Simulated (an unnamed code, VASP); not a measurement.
## Cd2S in VASP and in the unnamed code

Contents of POSCAR:

```
Cd2S
1.0
    4.6469264186      0.0000000000      0.0000000000
   -2.3234632093      4.0243563281      0.0000000000
    0.0000000000      0.0000000000      3.6993810598
Cd S
2 1
Direct
    0.3333333333      0.6666666667      0.5000000000
    0.6666666667      0.3333333333      0.5000000000
    0.0000000000      0.0000000000      0.0000000000
```

Contents of INCAR.step1:

```
ALGO = Normal ; EDIFF = 1E-5
EDIFFG = -0.005 ; ENCUT = 550
GGA = PE ; GGA_COMPAT = False
IBRION = 2 ; ISIF = 3
ISMEAR = 0 ; LASPH = True
LCHARG = False ; LREAL = False
LWAVE = True ; NELM = 120
NELMIN = 4 ; NSW = 100
PREC = Accurate ; SIGMA = 0.1
```

File INCAR.step2:

```
ALGO = Normal ; EDIFF = 1E-7
EDIFFG = -0.01 ; ENCUT = 550
GGA_COMPAT = False ; IBRION = 2
ISIF = 3 ; ISMEAR = 0
ISTART = 1 ; LASPH = True
LCHARG = False ; LMIXTAU = True
LREAL = False ; LWAVE = False
METAGGA = R2SCAN ; NELM = 120
NELMIN = 4 ; NSW = 100
PREC = Accurate ; SIGMA = 0.1
```

File KPOINTS:

```
k-points
0
Gamma
  12 12 12
```

Input for the unnamed code:

```yaml
crystal:
  lattice:
    - [4.6469264186, 0.0, 0.0]
    - [-2.3234632093, 4.0243563281, 0.0]
    - [0.0, 0.0, 3.6993810598]
  atoms:
    - { symbol: Cd, position: [0.3333333333, 0.6666666667, 0.5] }
    - { symbol: Cd, position: [0.6666666667, 0.3333333333, 0.5] }
    - { symbol: S, position: [0.0, 0.0, 0.0] }
basis:
  ecutwfc: 500
kpoints:
  mp_grid: { grid: [12, 12, 12] }
hamiltonian:
  xc: r2scan
scf:
  occupations: { method: gaussian, width: 0.1 }
output:
  forces: true
  stress: true
  eigenvalues: true
relax:
  adjacent_minimum: "off"
  f_tol: 0.01
  max_steps: 80
  cell: { stress_tol: 0.05 }
```

Alike in both runs: task relaxation of cell and atoms; functional r2SCAN; k mesh 12 × 12 × 12; occupations gaussian, width 0.1 eV; no spin polarisation.

|  | VASP | unnamed code |
| --- | --- | --- |
| version | VASP 6.6.1 | unnamed code |
| potentials or method | VASP PAW PBE potentials, release 64 (Cd, S) | scalar-relativistic, plane waves, PAW |
| plane-wave cutoff (eV) | 550 | 500 |
| valence electrons in the cell | 30 | 46 |

VASP gave:

| Item | Value |
| --- | --- |
| gap on the k mesh at the Fermi level, each at its own relaxed structure (eV) | none |
| relaxed volume (Å³/atom) | 23.22 |
| relaxed length of the cell vector where the two differ most in proportion (Å) | 4.664 |

Task: What did the unnamed code give for the same quantities?

Result: gap on the k mesh at the Fermi level, each at its own relaxed structure (eV): none; relaxed volume (Å³/atom): 23.08; relaxed length of the cell vector where the two differ most in proportion (Å): 4.651.

VASP's potentials were made for PBE, not for r2SCAN. A gap of «none» marks a metal or a gap that the smearing closes. VASP's potentials hold 30 valence electrons a cell and the unnamed code's 46, so a difference there can come from the potentials and not from the codes.

Cost of the runs:

|  | VASP | unnamed code |
| --- | --- | --- |
| wall time | not given | 65 s |
| run on | 1 core | 1 thread |
| processor | AMD EPYC 9755 | Intel Xeon Platinum 8488C (Sapphire Rapids) |
| launch command | `mpirun -np 1 vasp_std > vasp.out` | `dft run input.yaml --threads 1 --pin off --max-ram 2560MiB --backend cpu --events-out ev --progress --plain --runs-dir out` |

Each run was timed once on a host shared with other jobs, which can slow it. The unnamed code's time covers its whole relaxation, of 3 steps. The unnamed code was a development build. These times show the scale of the cost.
